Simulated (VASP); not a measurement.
Here is a VASP 6.6.1 calculation.

The input INCAR:

```
SYSTEM = F
  ALGO = Normal
  EDIFF = 1E-6
  EDIFFG = -0.005
  ENCUT = 600
  GGA = PE
  IBRION = 2
  ISIF = 4
  ISMEAR = -1
  LASPH = .TRUE.
  LCHARG = .FALSE.
  LREAL = .FALSE.
  LWAVE = .FALSE.
  NELM = 80
  NSW = 50
  PREC = Accurate
  SIGMA = 0.05
```

The input KPOINTS:

```
k-points
0
G
  18 18 10
  0 0 0
```

Contents of POSCAR:

```
F
1.0
    2.8514745168      0.0000000000      0.0000000000
   -1.4257372585      2.4694493698      0.0000000000
    0.0000000000      0.0000000000      2.8629898186
F
2
Direct
    0.3333333333      0.6666666667      0.2500000000
    0.6666666667      0.3333333333      0.7500000000
```

Potentials or basis: VASP PAW PBE potentials, release 64 (F).

Command:

```bash
$ cat potpaw_PBE.64/F/POTCAR > POTCAR
$ mpirun -np 1 vasp_std > vasp.out
```

Question: Estimate the band gap on the k mesh.

Answer: Zero (bands 7 and 8 overlap by 1.61 eV).

The path:
| step | energy change (eV) | largest force (eV/Å) | pressure (GPa) | volume (Å³) |
| --- | --- | --- | --- | --- |
| 1 | 0.0000 | 0.0000 | 2.75 | 20.16 |
| 2 | -0.0004 | 0.0000 | 2.64 | 20.16 |
| 3 | -0.0010 | 0.0000 | 2.45 | 20.16 |
| 4 | -0.0011 | 0.0000 | 2.34 | 20.16 |

Caveat: the nearest neighbours stand farther apart than a usual bond.

Cost: the PBE cell relaxation behind this (2 atoms in its input) needed 46 s of wall time on one MPI rank of Intel Xeon Platinum 8488C (Sapphire Rapids). The host was shared with other jobs, which can slow a run.
